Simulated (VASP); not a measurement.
# SiF7 (F-43m) in VASP: single point with PBE

Aim: the single point of SiF7 with PBE.

Program: VASP 6.6.1. These are calculated values, not measurements. Logs are shortened: lines on timing, memory, paths and dates and some standing lists are left out, and cuts for length are marked.

## (1) The cell of the first run

Symmetry: F-43m, No. 216, cubic system. Conventional cell: a = 7.215 Å, b = 7.215 Å, c = 7.215 Å, α = 90.00°, β = 90.00°, γ = 90.00°. Si (site symmetry -43m) has 16 F at 2.55 to 3.12 Å within 3.4 Å. F (site symmetry 2mm) has 5 F at 1.91 to 2.40 Å and 2 Si at 2.55 Å within 2.6 Å. F (site symmetry -43m) has 6 F at 1.91 Å within 2.5 Å.

The cell was generated, and may not be a known phase.

## (2) Single point, PBE

Contents of INCAR:

```
SYSTEM = SiF7
PREC     = Accurate       ! precision mode
ENCUT    = 600            ! plane-wave cutoff, eV
EDIFF    = 1E-6           ! SCF threshold, eV
ISMEAR   = 0              ! smearing method
SIGMA    = 0.2            ! smearing width, eV
LREAL    = .False.        ! projectors in reciprocal space
LASPH    = .True.         ! aspherical terms in the spheres
NELM     = 120            ! most SCF steps
ALGO     = Normal         ! electronic algorithm
ISIF     = 2              ! what is computed and relaxed
LWAVE    = .False.        ! write WAVECAR
LCHARG   = .False.        ! write CHGCAR
GGA      = PE             ! functional
NBANDS   = 36             ! bands
GGA_COMPAT= .False.
```

Contents of KPOINTS:

```
Automatic mesh
0
Gamma
  4 4 4
  0 0 0
```

Contents of POSCAR:

```
SiF7
1.0
    0.0000000000      3.6072838519      3.6072838519
    3.6072838519      0.0000000000      3.6072838519
    3.6072838519      3.6072838519      0.0000000000
Si F
1 7
Direct
    0.5000000000      0.5000000000      0.5000000000
    0.5150841414      0.9849158586      0.9849158586
    0.9849158586      0.5150841414      0.5150841414
    0.9849158586      0.5150841414      0.9849158586
    0.5150841414      0.9849158586      0.5150841414
    0.9849158586      0.9849158586      0.5150841414
    0.5150841414      0.5150841414      0.9849158586
    0.2500000000      0.2500000000      0.2500000000
```

Potentials or basis: VASP PAW PBE potentials, release 64 (Si, F).

Command:

```
$ cat potpaw_PBE.64/Si/POTCAR potpaw_PBE.64/F/POTCAR > POTCAR
$ mpirun -np 1 vasp_std > vasp.out
```

OUTCAR:

```text
SYSTEM = SiF7
   PREC = Accurate
   ENCUT = 600
   EDIFF = 1E-6
   ISMEAR = 0
   LREAL = .False.
   LASPH = .True.
   NELM = 120
   ISIF = 2
   GGA = PE

 ion  position               nearest neighbor table
   1  0.500  0.500  0.500-
   2  0.515  0.985  0.985-
   3  0.985  0.515  0.515-
   4  0.985  0.515  0.985-
   5  0.515  0.985  0.515-
   6  0.985  0.985  0.515-
   7  0.515  0.515  0.985-
   8  0.250  0.250  0.250-

  LATTYP: Found a face centered cubic cell.
 ALAT       =     7.2145677038

  Lattice vectors:

 A1 = (   0.0000000000,   3.6072838519,   3.6072838519)
 A2 = (   3.6072838519,   0.0000000000,   3.6072838519)
 A3 = (   3.6072838519,   3.6072838519,   0.0000000000)

Analysis of symmetry for initial positions (statically):
=====================================================================
 Subroutine PRICEL returns:
 Original cell was already a primitive cell.

 Routine SETGRP: Setting up the symmetry group for a
 face centered cubic supercell.

 Subroutine GETGRP returns: Found 24 space group operations
 (whereof 24 operations were pure point group operations)
 out of a pool of 48 trial point group operations.

The static configuration has the point symmetry T_d .

Analysis of symmetry for dynamics (positions and initial velocities):
=====================================================================
 Subroutine PRICEL returns:
 Original cell was already a primitive cell.

 Routine SETGRP: Setting up the symmetry group for a
 face centered cubic supercell.

 Subroutine GETGRP returns: Found 24 space group operations
 (whereof 24 operations were pure point group operations)
 out of a pool of 48 trial point group operations.

The dynamic configuration has the point symmetry T_d .

 Subroutine INISYM returns: Found 24 space group operations
 (whereof 24 operations are pure point group operations),
 and found     1 'primitive' translations

----------------------------------------------------------------------------------------

                                     Primitive cell

  volume of cell :      93.8795

  direct lattice vectors                    reciprocal lattice vectors
     0.000000000  3.607283852  3.607283852    -0.138608444  0.138608444  0.138608444
     3.607283852  0.000000000  3.607283852     0.138608444 -0.138608444  0.138608444
     3.607283852  3.607283852  0.000000000     0.138608444  0.138608444 -0.138608444

  length of vectors
     5.101469747  5.101469747  5.101469747     0.240076867  0.240076867  0.240076867

  position of ions in fractional coordinates (direct lattice)
     0.500000000  0.500000000  0.500000000
     0.515084141  0.984915859  0.984915859
     0.984915859  0.515084141  0.515084141
     0.984915859  0.515084141  0.984915859
     0.515084141  0.984915859  0.515084141
     0.984915859  0.984915859  0.515084141
     0.515084141  0.515084141  0.984915859
     0.250000000  0.250000000  0.250000000

  ion indices of the primitive-cell ions
   primitive index   ion index
                 1           1
                 2           2
                 3           3
                 4           4
                 5           5
                 6           6
                 7           7
                 8           8

----------------------------------------------------------------------------------------

 KPOINTS: Automatic mesh

Automatic generation of k-mesh.
 Grid dimensions read from file:
 generate k-points for:    4    4    4

 Generating k-lattice:

  Cartesian coordinates                     Fractional coordinates (reciprocal lattice)
    -0.034652111  0.034652111  0.034652111     0.250000000  0.000000000  0.000000000
     0.034652111 -0.034652111  0.034652111     0.000000000  0.250000000  0.000000000
     0.034652111  0.034652111 -0.034652111     0.000000000  0.000000000  0.250000000

  Length of vectors
     0.060019217  0.060019217  0.060019217

  Shift w.r.t. Gamma in fractional coordinates (k-lattice)
     0.000000000  0.000000000  0.000000000

 Subroutine IBZKPT returns following result:
 ===========================================

 Found      8 irreducible k-points:

 Following reciprocal coordinates:
            Coordinates               Weight
  0.000000  0.000000  0.000000      1.000000
  0.250000  0.000000  0.000000      8.000000
  0.500000  0.000000  0.000000      4.000000
  0.250000  0.250000  0.000000      6.000000
  0.500000  0.250000  0.000000     24.000000
 -0.250000  0.250000  0.000000     12.000000
  0.500000  0.500000  0.000000      3.000000
 -0.250000  0.500000  0.250000      6.000000
   k-points           NKPTS =      8   k-points in BZ     NKDIM =      8   number of bands    NBANDS=     36
   number of dos      NEDOS =    301   number of ions     NIONS =      8
   total plane-waves  NPLWV =  74088
   dimension x,y,z NGX =    42 NGY =   42 NGZ =   42
   dimension x,y,z NGXF=    84 NGYF=   84 NGZF=   84
   ions per type =               1   7
   NGX,Y,Z   is equivalent  to a cutoff of  13.69, 13.69, 13.69 a.u.
   NGXF,Y,Z  is equivalent  to a cutoff of  27.37, 27.37, 27.37 a.u.
 SYSTEM =  SiF7
   PREC   = accura    normal or accurate (medium, high low for compatibility)
   ISTART =      0    job   : 0-new  1-cont  2-samecut
   ICHARG =      2    charge: 1-file 2-atom 10-const
   ISPIN  =      1    spin polarized calculation?
   LNONCOLLINEAR =      F non collinear calculations
   LSORBIT =      F    spin-orbit coupling
   LASPH  =      T    aspherical Exc in radial PAW
   ENCUT  =  600.0 eV  44.10 Ry    6.64 a.u.  10.19 10.19 10.19*2*pi/ulx,y,z
   NELM   =    120;   NELMIN=  2; NELMDL= -5     # of ELM steps
   EDIFF  = 0.1E-05   stopping-criterion for ELM
   LREAL  =      F    real-space projection
   EDIFFG = 0.1E-04   stopping-criterion for IOM
   NSW    =      0    number of steps for IOM
   IBRION =     -1    ionic relax: 0-MD 1-quasi-New 2-CG
   NFREE  =      0    steps in history (QN), initial steepest desc. (CG)
   ISIF   =      2    stress and relaxation
   ISYM   =      2    0-nonsym 1-usesym 2-fastsym
   POTIM  = 0.5000    time-step for ionic-motion
   TEBEG  =    0.0;   TEEND  =   0.0 temperature during run
   PSTRESS=    0.0 pullay stress
   NELECT =      53.0000    total number of electrons
   NUPDOWN=      -1.0000    fix difference up-down
   EMIN   =  10.00;   EMAX   =-10.00  energy-range for DOS
   EFERMI =   0.00;   METHOD = LEGACY
   ISMEAR =     0;   SIGMA  =   0.20  broadening in eV -4-tet -1-fermi 0-gaus
   EFERMI_NEDOS =   21; number of points for ismear=-14 and -15
   IALGO  =     38    algorithm
   IMIX   =      4    mixing-type and parameters
     AMIX     =   0.40;   BMIX     =  1.00
     AMIX_MAG =   1.60;   BMIX_MAG =  1.00
  volume/ion in A,a.u.               =      11.73        79.19
  Fermi-wavevector in a.u.,A,eV,Ry     =   1.353037  2.556870 24.908325  1.830710
  Thomas-Fermi vector in A             =   2.480326
   LORBIT       =      0    0 simple, 1 ext, 2 COOP (PROOUT), +10 PAW based schemes
   GGA     = PE    functional components
   LHFCALC =     F    Hartree Fock is set to
   AEXX    =    0.0000 exact exchange contribution
   IVDW    =     0    specifies the selected vdW correction
   LEPSILON=     F    determine dielectric tensor
   LRPA    =     F    only Hartree local field effects (RPA)
 non-spin polarized calculation
 Gauss-broadening in eV      SIGMA  =   0.20
  energy-cutoff  :      600.00
  volume of cell :       93.88
 maximum number of plane-waves:      3156
 NGX is ok and might be reduce to    42

 number of electron      52.9999994 magnetization

 Free energy of the ion-electron system (eV)
  ---------------------------------------------------
  ext. energy  EPLUGINS =         0.00000000
  ---------------------------------------------------
  free energy    TOTEN  =       -18.60235525 eV

  energy without entropy =      -18.49930421  energy(sigma->0) =      -18.55082973

 E-fermi :  -1.2069     XC(G=0):  -9.6521

 val. band max:       -1.3186920060   @ k =  -0.2500   0.2500   0.0000
 cond. band min:      -1.1495273307   @ k =   0.5000   0.2500   0.0000
 fundamental gap:      0.1691646753
 Fermi energy:        -1.2069012233

 k-point     1 :       0.0000    0.0000    0.0000
  band No.  band energies     occupation
      1     -25.2098      2.00000
      2     -21.8298      2.00000
      3     -21.8298      2.00000
      4     -21.8298      2.00000
      5     -21.7763      2.00000
      6     -21.3544      2.00000
[... 28 lines left out ...]
     35      11.5771      0.00000
     36      12.5910      0.00000

 k-point     2 :       0.2500    0.0000    0.0000
  band No.  band energies     occupation
      1     -25.1642      2.00000
      2     -22.2801      2.00000
      3     -21.7696      2.00000
      4     -21.7696      2.00000
      5     -21.4268      2.00000
      6     -21.4268      2.00000
[... 28 lines left out ...]
     35      11.8942      0.00000
     36      13.2243      0.00000

 k-point     3 :       0.5000    0.0000    0.0000
  band No.  band energies     occupation
      1     -25.1156      2.00000
      2     -22.4951      2.00000
      3     -21.6538      2.00000
      4     -21.6538      2.00000
      5     -21.5548      2.00000
      6     -21.5548      2.00000
[... 28 lines left out ...]
     35      12.1066      0.00000
     36      13.4025      0.00000

 k-point     4 :       0.2500    0.2500    0.0000
  band No.  band energies     occupation
      1     -25.1510      2.00000
      2     -22.2240      2.00000
      3     -21.8466      2.00000
      4     -21.8466      2.00000
      5     -21.5996      2.00000
      6     -21.3450      2.00000
[... 28 lines left out ...]
     35      12.2628      0.00000
     36      12.8885      0.00000

 k-point     5 :       0.5000    0.2500    0.0000
  band No.  band energies     occupation
      1     -25.1045      2.00000
      2     -22.3959      2.00000
      3     -21.7917      2.00000
      4     -21.7883      2.00000
      5     -21.7038      2.00000
      6     -21.4120      2.00000
[... 28 lines left out ...]
     35      13.0407      0.00000
     36      13.5767      0.00000

 k-point     6 :      -0.2500    0.2500    0.0000
  band No.  band energies     occupation
      1     -25.1185      2.00000
      2     -22.4045      2.00000
      3     -21.8654      2.00000
      4     -21.6555      2.00000
      5     -21.5530      2.00000
      6     -21.5096      2.00000
[... 28 lines left out ...]
     35      12.4191      0.00000
     36      13.7172      0.00000

 k-point     7 :       0.5000    0.5000    0.0000
  band No.  band energies     occupation
      1     -25.0932      2.00000
      2     -22.2483      2.00000
      3     -21.9044      2.00000
      4     -21.8634      2.00000
      5     -21.8634      2.00000
      6     -21.3355      2.00000
[... 28 lines left out ...]
     35      13.2249      0.00000
     36      14.7565      0.00000

 k-point     8 :      -0.2500    0.5000    0.2500
  band No.  band energies     occupation
      1     -25.0904      2.00000
      2     -22.3697      2.00000
      3     -21.8900      2.00000
      4     -21.8780      2.00000
      5     -21.5803      2.00000
      6     -21.4674      2.00000
[... 28 lines left out ...]
     35      13.7720      0.00000
     36      14.0524      0.00000

------------------------ aborting loop because EDIFF is reached ----------------------------------------

  FORCE on cell =-STRESS in cart. coord.  units (eV):
  Direction    XX          YY          ZZ          XY          YZ          ZX
  --------------------------------------------------------------------------------------
  -------------------------------------------------------------------------------------
  Total       -0.4649078     -0.4649078     -0.4649078      0.0000000     -0.0000000      0.0000000
  in kB       -7.9342608     -7.9342608     -7.9342608      0.0000000     -0.0000000      0.0000000
  external PRESSURE =      -7.9342608 kB  Pullay stress =       0.0000000 kB

 VOLUME and BASIS-vectors are now :
 -----------------------------------------------------------------------------
  energy-cutoff  :      600.00
  volume of cell :       93.88
      direct lattice vectors                 reciprocal lattice vectors
     0.000000000  3.607283852  3.607283852    -0.138608444  0.138608444  0.138608444
     3.607283852  0.000000000  3.607283852     0.138608444 -0.138608444  0.138608444
     3.607283852  3.607283852  0.000000000     0.138608444  0.138608444 -0.138608444

 POSITION                                       TOTAL-FORCE (eV/Angst)
 -----------------------------------------------------------------------------------
      3.60728      3.60728      3.60728         0.000000     -0.000000      0.000000
      7.10574      5.41093      5.41093         0.018275     -0.000000      0.000000
      3.71611      5.41093      5.41093        -0.018275     -0.000000      0.000000
      5.41093      7.10574      5.41093         0.000000      0.018275      0.000000
      5.41093      3.71611      5.41093         0.000000     -0.018275      0.000000
      5.41093      5.41093      7.10574         0.000000     -0.000000      0.018275
      5.41093      5.41093      3.71611         0.000000     -0.000000     -0.018275
      1.80364      1.80364      1.80364         0.000000     -0.000000      0.000000
 -----------------------------------------------------------------------------------
    total drift:                               -0.000001     -0.000001     -0.000001

  FREE ENERGIE OF THE ION-ELECTRON SYSTEM (eV)
  ---------------------------------------------------
  free  energy   TOTEN  =       -18.6023552493 eV

  energy  without entropy=      -18.4993042144  energy(sigma->0) =      -18.55082973
```

Run time: 39 s. Hardware: 1 thread of Intel Xeon 8481C, shared host; peak memory 0.24 GiB.

What came out:

```yaml
Free_energy: -18.6024 eV
Pressure: -0.8 GPa
Largest_force: 0.018 eV/Å
Band_gap_on_the_k_mesh: zero (an odd number of electrons rules out a gap without spin polarisation)
```

Forces in eV/Å, atoms in the order of the input:
```
Si   0.000  0.000  0.000
F    0.018  0.000  0.000
F   -0.018  0.000  0.000
F    0.000  0.018  0.000
F    0.000 -0.018  0.000
F    0.000  0.000  0.018
F    0.000  0.000 -0.018
F    0.000  0.000  0.000
```

Levels at points of the mesh, in eV from the Fermi level:
| k point | band 24 | band 25 | band 26 | band 27 | band 28 | band 29 |
| --- | --- | --- | --- | --- | --- | --- |
| (0.00, 0.00, 0.00) | -0.33 | -0.33 | -0.33 | 0.13 | 0.13 | 0.13 |
| (0.50, 0.00, 0.00) | -0.64 | -0.64 | -0.52 | -0.19 | 0.51 | 0.51 |
| (0.50, 0.50, 0.00) | -0.94 | -0.36 | -0.33 | 0.19 | 0.19 | 0.67 |

Caveat: the k points lie up to 0.38 Å⁻¹ apart, too coarse for converged energies and pressures of a metal; an odd number of electrons without spin polarisation forces a metal; a magnetic or distorted state may lie lower.

The gap in the log of VASP goes by the Fermi energy; the results here count the filled bands.